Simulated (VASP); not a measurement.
Co:

```
CELL_PARAMETERS angstrom
2.49371 0.00000 0.00000
-1.24686 2.15962 0.00000
0.00000 0.00000 4.03009
ATOMIC_POSITIONS crystal
Co 0.33333 0.66667 0.25000
Co 0.66667 0.33333 0.75000
```

Base run:

```yaml
Program: VASP 6.6.1
Functional: PBE
Potentials_or_basis: VASP PAW PBE potentials, release 64 (Co)
Cutoff: 520 eV
k_mesh: 20 × 20 × 12
Occupations: gaussian, width 0.05 eV
Spin: collinear spin, antiferromagnetic start
Starting_moments: "[1.5, -1.5] μB"
```

Its results: band gap on the k mesh zero (filled and empty bands overlap); pressure -7.2 GPa.

**Question.** The run is repeated on the same cell with these changes: spin from collinear spin, antiferromagnetic start to no spin polarisation; further incar settings from ALGO = Normal; EDIFF = 1e-06; NBANDS = 20 to ALGO = Fast; EDIFF = 1e-06; NBANDS = 16. What comes out?

**Answer.** Band gap on the k mesh zero (bands 9 and 10 overlap by 1.42 eV); pressure -11.7 GPa.

Caveats: the cell stands under tension; the antiferromagnetic order is the one typed at the start, and another may lie lower (at least some runs).

Timing: of two timed runs behind this (PBE single point; inputs of 2 atoms), the shorter took 86 s of wall time and the longer 4 min, on one MPI rank of Intel Xeon Platinum 8488C (Sapphire Rapids). Launch command: `mpirun -np 1 vasp_std > vasp.out`. The hosts were shared, so the times are rough.
